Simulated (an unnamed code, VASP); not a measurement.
## Two plane-wave programs on Bi2TeSe2

```
Bi Se Te
1.0
     4.17411    0.00000    0.00000
    -2.08705    3.61489    0.00000
    -2.08705    1.20496    9.69169
Bi Se Te
2 2 1
Direct
  0.39806 0.60194 0.19418
  0.60194 0.39806 0.80582
  0.21160 0.78840 0.63480
  0.78840 0.21160 0.36520
  0.00000 0.00000 0.00000
```

Alike in both runs: task single point; functional r2SCAN; k mesh 5 × 5 × 5; no spin polarisation.

|  | VASP | unnamed code |
| --- | --- | --- |
| version | VASP 6.6.1 | unnamed code |
| potentials or method | VASP PAW PBE potentials, release 64 (Bi_d, Se, Te) | PAW plane waves |
| plane-wave cutoff (eV) | 520 | 500 |
| occupations | methfessel-paxton of order 1, width 0.001 eV | cold, width 0.001 eV |
| valence electrons in the cell | 48 | 78 |

```tsv
	VASP	unnamed code	unnamed code less VASP
gap on the k mesh at the Fermi level (eV)	0.75	0.75	-0.002
pressure (GPa)	4.2	4.2	-0.02
traceless stress, the component that is largest in VASP (GPa)	0.29	0.29	+0.003
rms of the force components (eV/Å)	0.784	0.786	+0.0020
```

VASP's potentials were made for PBE, not for r2SCAN. Atom by atom the forces differ by 0.004 eV/Å (rms over components). VASP's potentials hold 48 valence electrons a cell and the unnamed code's 78, so a difference there can come from the potentials and not from the codes. The unnamed code's warnings: structure snapped to symmetry.

Neither program's run includes spin-orbit coupling.

Cost of the runs:

- unnamed code: 20 s of wall time on 1 thread of an Arm Neoverse V1, started by `dft run input.yaml --threads 1 --pin off --max-ram 2560MiB --backend cpu --events-out ev --progress --plain --runs-dir out`.

Each run was timed once on a shared host, so it is rough. A time includes anything else that the run computed. The unnamed code was a development build.
